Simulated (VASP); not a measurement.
# Ca (R-3m) in VASP: relaxation of cell and atoms with PBE

Aim: the relaxation of cell and atoms of Ca with PBE.

Program: VASP 6.6.1. These are calculated values, not measurements. Logs are shortened: lines on timing, memory, paths and dates and some standing lists are left out, and cuts for length are marked.

**1. The cell of the first run**

It takes space group R-3m (No. 166, trigonal). Conventional cell: a = 3.883 Å, b = 3.883 Å, c = 9.659 Å, α = 90.00°, β = 90.00°, γ = 120.00°. Within 5.1 Å of Ca (site symmetry -3m) lie 12 Ca at 3.88 to 3.92 Å.

**2. Relaxation of cell and atoms, PBE**

INCAR

```
SYSTEM = Ca
  ALGO = Fast
  EDIFF = 1E-6
  EDIFFG = -0.01
  ENCUT = 600
  GGA = PE
  IBRION = 2
  ISIF = 3
  ISMEAR = 0
  LASPH = .True.
  LCHARG = .False.
  LREAL = .False.
  LWAVE = .False.
  NELM = 100
  NSW = 100
  PREC = Accurate
  SIGMA = 0.1
```

KPOINTS

```
k-points
0
Gamma
  18 18 18
  0 0 0
```

POSCAR

```
Ca
1.0
    1.9416552700      1.1210151928      3.2195285191
   -1.9416552700      1.1210151928      3.2195285191
    0.0000000000     -2.2420303856      3.2195285191
Ca
1
Direct
    0.5000000000      0.5000000000      0.5000000000
```

Potentials or basis: VASP PAW PBE potentials, release 64 (Ca_sv).

Command:

```
cat potpaw_PBE.64/Ca_sv/POTCAR > POTCAR
mpirun -np 1 vasp_std > vasp.out
```

OUTCAR:

```text
SYSTEM = Ca
   EDIFF = 1E-6
   EDIFFG = -0.01
   ENCUT = 600
   GGA = PE
   IBRION = 2
   ISIF = 3
   ISMEAR = 0
   LASPH = .True.
   LREAL = .False.
   NELM = 100
   NSW = 100
   PREC = Accurate

 ion  position               nearest neighbor table
   1  0.500  0.500  0.500-

  LATTYP: Found a trigonal (rhomboedric) cell.
 ALAT       =     3.9232721210
 COS(alpha) =     0.5101339035

  Lattice vectors:

 A1 = (   1.9416552700,   1.1210151928,   3.2195285191)
 A2 = (  -1.9416552700,   1.1210151928,   3.2195285191)
 A3 = (   0.0000000000,  -2.2420303856,   3.2195285191)

Analysis of symmetry for initial positions (statically):
=====================================================================
 Subroutine PRICEL returns:
 Original cell was already a primitive cell.

 Routine SETGRP: Setting up the symmetry group for a
 trigonal (rhombohedral) supercell.

 Subroutine GETGRP returns: Found 12 space group operations
 (whereof 12 operations were pure point group operations)
 out of a pool of 12 trial point group operations.

The static configuration has the point symmetry D_3d.

Analysis of symmetry for dynamics (positions and initial velocities):
=====================================================================
 Subroutine PRICEL returns:
 Original cell was already a primitive cell.

 Routine SETGRP: Setting up the symmetry group for a
 trigonal (rhombohedral) supercell.

 Subroutine GETGRP returns: Found 12 space group operations
 (whereof 12 operations were pure point group operations)
 out of a pool of 12 trial point group operations.

The dynamic configuration has the point symmetry D_3d.

 Subroutine INISYM returns: Found 12 space group operations
 (whereof 12 operations are pure point group operations),
 and found     1 'primitive' translations

----------------------------------------------------------------------------------------

                                     Primitive cell

  volume of cell :      42.0462

  direct lattice vectors                    reciprocal lattice vectors
     1.941655270  1.121015193  3.219528519     0.257512241  0.148674762  0.103534829
    -1.941655270  1.121015193  3.219528519    -0.257512241  0.148674762  0.103534829
     0.000000000 -2.242030386  3.219528519     0.000000000 -0.297349523  0.103534829

  length of vectors
     3.923272121  3.923272121  3.923272121     0.314859016  0.314859016  0.314859016

  position of ions in fractional coordinates (direct lattice)
     0.500000000  0.500000000  0.500000000

  ion indices of the primitive-cell ions
   primitive index   ion index
                 1           1

----------------------------------------------------------------------------------------

 KPOINTS: k-points

Automatic generation of k-mesh.
 Grid dimensions read from file:
 generate k-points for:   18   18   18

 Generating k-lattice:

  Cartesian coordinates                     Fractional coordinates (reciprocal lattice)
     0.014306236  0.008259709  0.005751935     0.055555556 -0.000000000  0.000000000
    -0.014306236  0.008259709  0.005751935    -0.000000000  0.055555556  0.000000000
     0.000000000 -0.016519418  0.005751935     0.000000000  0.000000000  0.055555556

  Length of vectors
     0.017492168  0.017492168  0.017492168

  Shift w.r.t. Gamma in fractional coordinates (k-lattice)
     0.000000000  0.000000000  0.000000000

 Subroutine IBZKPT returns following result:
 ===========================================

 Found    580 irreducible k-points:

 Following reciprocal coordinates:
            Coordinates               Weight
  0.000000  0.000000  0.000000      1.000000
  0.055556  0.000000 -0.000000      6.000000
  0.111111  0.000000 -0.000000      6.000000
  0.166667  0.000000 -0.000000      6.000000
  0.222222  0.000000  0.000000      6.000000
  0.277778 -0.000000  0.000000      6.000000
[... 16 lines left out ...]
 -0.277778  0.055556  0.000000     12.000000
 -0.222222  0.055556  0.000000     12.000000
 [... further k-points ...]
   k-points           NKPTS =    580   k-points in BZ     NKDIM =    580   number of bands    NBANDS=      9
   number of dos      NEDOS =    301   number of ions     NIONS =      1
   total plane-waves  NPLWV =  32768
   dimension x,y,z NGX =    32 NGY =   32 NGZ =   32
   dimension x,y,z NGXF=    64 NGYF=   64 NGZF=   64
   ions per type =               1
   NGX,Y,Z   is equivalent  to a cutoff of  13.56, 13.56, 13.56 a.u.
   NGXF,Y,Z  is equivalent  to a cutoff of  27.12, 27.12, 27.12 a.u.
 SYSTEM =  Ca
   PREC   = accura    normal or accurate (medium, high low for compatibility)
   ISTART =      0    job   : 0-new  1-cont  2-samecut
   ICHARG =      2    charge: 1-file 2-atom 10-const
   ISPIN  =      1    spin polarized calculation?
   LNONCOLLINEAR =      F non collinear calculations
   LSORBIT =      F    spin-orbit coupling
   LASPH  =      T    aspherical Exc in radial PAW
   ENCUT  =  600.0 eV  44.10 Ry    6.64 a.u.   7.84  7.84  7.84*2*pi/ulx,y,z
   NELM   =    100;   NELMIN=  2; NELMDL= -5     # of ELM steps
   EDIFF  = 0.1E-05   stopping-criterion for ELM
   LREAL  =      F    real-space projection
   EDIFFG = -.1E-01   stopping-criterion for IOM
   NSW    =    100    number of steps for IOM
   IBRION =      2    ionic relax: 0-MD 1-quasi-New 2-CG
   NFREE  =      1    steps in history (QN), initial steepest desc. (CG)
   ISIF   =      3    stress and relaxation
   ISYM   =      2    0-nonsym 1-usesym 2-fastsym
   POTIM  = 0.5000    time-step for ionic-motion
   TEBEG  =    0.0;   TEEND  =   0.0 temperature during run
   PSTRESS=    0.0 pullay stress
   NELECT =      10.0000    total number of electrons
   NUPDOWN=      -1.0000    fix difference up-down
   EMIN   =  10.00;   EMAX   =-10.00  energy-range for DOS
   EFERMI =   0.00;   METHOD = LEGACY
   ISMEAR =     0;   SIGMA  =   0.10  broadening in eV -4-tet -1-fermi 0-gaus
   EFERMI_NEDOS =   21; number of points for ismear=-14 and -15
   IALGO  =     68    algorithm
   IMIX   =      4    mixing-type and parameters
     AMIX     =   0.40;   BMIX     =  1.00
     AMIX_MAG =   1.60;   BMIX_MAG =  1.00
  volume/ion in A,a.u.               =      42.05       283.74
  Fermi-wavevector in a.u.,A,eV,Ry     =   1.014298  1.916746 13.997693  1.028801
  Thomas-Fermi vector in A             =   2.147518
   LORBIT       =      0    0 simple, 1 ext, 2 COOP (PROOUT), +10 PAW based schemes
   GGA     = PE    functional components
   LHFCALC =     F    Hartree Fock is set to
   AEXX    =    0.0000 exact exchange contribution
   IVDW    =     0    specifies the selected vdW correction
   LEPSILON=     F    determine dielectric tensor
   LRPA    =     F    only Hartree local field effects (RPA)
 conjugate gradient relaxation of ions
 non-spin polarized calculation
 RMM-DIIS sequential band-by-band and
 Gauss-broadening in eV      SIGMA  =   0.10
  energy-cutoff  :      600.00
  volume of cell :       42.05
 maximum number of plane-waves:      1419
   NGX = 15   NGY = 15   NGZ = 15

--------------------------------------- Ionic step        1  -------------------------------------------

 number of electron      10.0000000 magnetization

 Free energy of the ion-electron system (eV)
  ---------------------------------------------------
  ext. energy  EPLUGINS =         0.00000000
  ---------------------------------------------------
  free energy    TOTEN  =        -1.93205730 eV

  energy without entropy =       -1.92468610  energy(sigma->0) =       -1.92837170

------------------------ aborting loop because EDIFF is reached ----------------------------------------

  FORCE on cell =-STRESS in cart. coord.  units (eV):
  Direction    XX          YY          ZZ          XY          YZ          ZX
  --------------------------------------------------------------------------------------
  -------------------------------------------------------------------------------------
  Total        0.0611193      0.0611193     -0.0590887      0.0000000      0.0000000      0.0000000
  in kB        2.3289578      2.3289578     -2.2515842      0.0000000      0.0000000      0.0000000
  external PRESSURE =       0.8021105 kB  Pullay stress =       0.0000000 kB
[... 265 lines left out ...]
  energy  without entropy=       -1.9253247391  energy(sigma->0) =       -1.92901561

--------------------------------------- Ionic step        9  -------------------------------------------

 number of electron      10.0000001 magnetization

 Free energy of the ion-electron system (eV)
  ---------------------------------------------------
  ext. energy  EPLUGINS =         0.00000000
  ---------------------------------------------------
  free energy    TOTEN  =        -1.93271943 eV

  energy without entropy =       -1.92532846  energy(sigma->0) =       -1.92902395

 E-fermi :   1.9490     XC(G=0):  -7.7300

 val. band max:        1.9452239894   @ k =   0.5000   0.5000   0.3889
 cond. band min:       1.9596185178   @ k =  -0.1667   0.5000   0.1667
 fundamental gap:      0.0143945285
 Fermi energy:         1.9489586071

 k-point     1 :       0.0000    0.0000    0.0000
  band No.  band energies     occupation
      1     -40.0705      2.00000
      2     -20.9879      2.00000
      3     -20.9879      2.00000
      4     -20.9879      2.00000
      5      -2.0698      2.00000
      6       4.2862      0.00000
      7       4.2862      0.00000
      8       4.2867      0.00000
      9       5.3537      0.00000
[... 265 lines left out ...]
 k-point    24 :      -0.2222    0.0556    0.0000
  band No.  band energies     occupation
      1     -40.0639      2.00000
      2     -21.0535      2.00000
      3     -21.0013      2.00000
      4     -20.9955      2.00000
      5      -1.0780      2.00000
      6       3.4131      0.00000
      7       4.3684      0.00000
      8       4.4803      0.00000
      9       5.1847      0.00000

 [... further k-points ...]

------------------------ aborting loop because EDIFF is reached ----------------------------------------

  FORCE on cell =-STRESS in cart. coord.  units (eV):
  Direction    XX          YY          ZZ          XY          YZ          ZX
  --------------------------------------------------------------------------------------
  -------------------------------------------------------------------------------------
  Total       -0.0041251     -0.0041251     -0.0034286      0.0000000      0.0000000      0.0000000
  in kB       -0.1563202     -0.1563202     -0.1299238      0.0000000      0.0000000      0.0000000
  external PRESSURE =      -0.1475214 kB  Pullay stress =       0.0000000 kB
[... 16 lines left out ...]
  FREE ENERGIE OF THE ION-ELECTRON SYSTEM (eV)
  ---------------------------------------------------
  free  energy   TOTEN  =        -1.9327194330 eV

  energy  without entropy=       -1.9253284645  energy(sigma->0) =       -1.92902395

 reached required accuracy - stopping structural energy minimisation
```

Run time: 6.4 min. Hardware: 1 thread of Intel Xeon 6975P-C (Granite Rapids), shared host; peak memory 0.44 GiB.

What came out:

```
Free energy                           : -1.9327 eV
Relaxed volume                        : 42.28 Å³/atom
Relaxed cell                          : a = 3.910 Å, b = 3.910 Å, c = 3.910 Å, α = 60.00°, β = 60.00°, γ = 60.00°
Space group after relaxing (to 0.1 Å) : Fm-3m (No. 225)
Energy gained by relaxing             : 0.7 meV/atom
Ionic steps                           : 9
Pressure after relaxing               : 0.0 GPa
Band gap on the k mesh                : zero (bands 5 and 6 overlap by 0.33 eV)
```

The path:
```
step  energy change (eV)  largest force (eV/Å)  pressure (GPa)  volume (Å³)
   1              0.0000                0.0000            0.08        42.05
   2             -0.0004                0.0000            0.04        42.17
   3             -0.0006                0.0000           -0.02        42.31
   4             -0.0006                0.0000            0.00        42.36
   5             -0.0006                0.0000           -0.08        42.46
   6             -0.0006                0.0000           -0.05        42.38
   7             -0.0006                0.0000           -0.06        42.37
   8             -0.0006                0.0000           -0.05        42.36
   9             -0.0007                0.0000           -0.01        42.28
```

Final structure:
```
Ca
1.0
     1.95523    1.12885    3.19261
    -1.95523    1.12885    3.19261
     0.00000   -2.25771    3.19261
Ca
1
Direct
  0.50000 0.50000 0.50000
```
